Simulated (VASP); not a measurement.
Here is a VASP 6.6.1 calculation.

The input INCAR:

```
SYSTEM = Ta5AlB2
  PREC = Accurate
  ENCUT = 500
  EDIFF = 1E-6
  ISMEAR = 0
  SIGMA = 0.2
  LREAL = .False.
  LASPH = .True.
  NELM = 120
  ALGO = Normal
  ISIF = 2
  LWAVE = .False.
  LCHARG = .True.
  GGA = PE
  LELF = .True.
  LVHAR = .True.
  NBANDS = 42
  GGA_COMPAT = .False.
```

The input KPOINTS:

```
regular mesh
0
Gamma
  4 4 2
  0 0 0
```

File POSCAR:

```
Ta5AlB2
1.0
    3.8104380801      0.0000000000      0.0000000000
    0.0000000000      3.8104380801      0.0000000000
    0.0000000000      0.0000000000      8.2953787132
Ta Al B
5 1 2
Direct
    0.0000000000      0.5000000000      0.2619948790
    0.5000000000      0.0000000000      0.7380051210
    0.5000000000      0.0000000000      0.2619948790
    0.0000000000      0.5000000000      0.7380051210
    0.5000000000      0.5000000000      0.0000000000
    0.0000000000      0.0000000000      0.5000000000
    0.0000000000      0.0000000000      0.0000000000
    0.5000000000      0.5000000000      0.5000000000
```

Potentials or basis: VASP PAW PBE potentials, release 64 (Ta_pv, Al, B).

Launch:

```console
$ cat potpaw_PBE.64/Ta_pv/POTCAR potpaw_PBE.64/Al/POTCAR potpaw_PBE.64/B/POTCAR > POTCAR
$ mpirun -np 1 vasp_std > vasp.out
```

**Question.** Predict the largest force.

**Answer.** 0.009 eV/Å.

**Question.** Estimate the band gap on the k mesh.

**Answer.** Zero (bands 32 and 33 overlap by 0.70 eV).

**Question.** Estimate the pressure.

**Answer.** 0.4 GPa.

Forces in eV/Å, atoms in the order of the input:
```
Ta   0.000  0.000 -0.009
Ta   0.000  0.000  0.009
Ta   0.000  0.000 -0.009
Ta   0.000  0.000  0.009
Ta   0.000  0.000  0.000
Al   0.000  0.000  0.000
B    0.000  0.000  0.000
B    0.000  0.000  0.000
```

Caveat: the k points lie up to 0.41 Å⁻¹ apart, too coarse for converged energies and pressures of a metal; spin-orbit coupling is left out, which moves the levels of the heavy elements.

Time and hardware: the PBE single point behind this (8 atoms in its input) needed 82 s (wall time) on one MPI rank of Intel Xeon 8481C. The host was shared, so the time is rough.
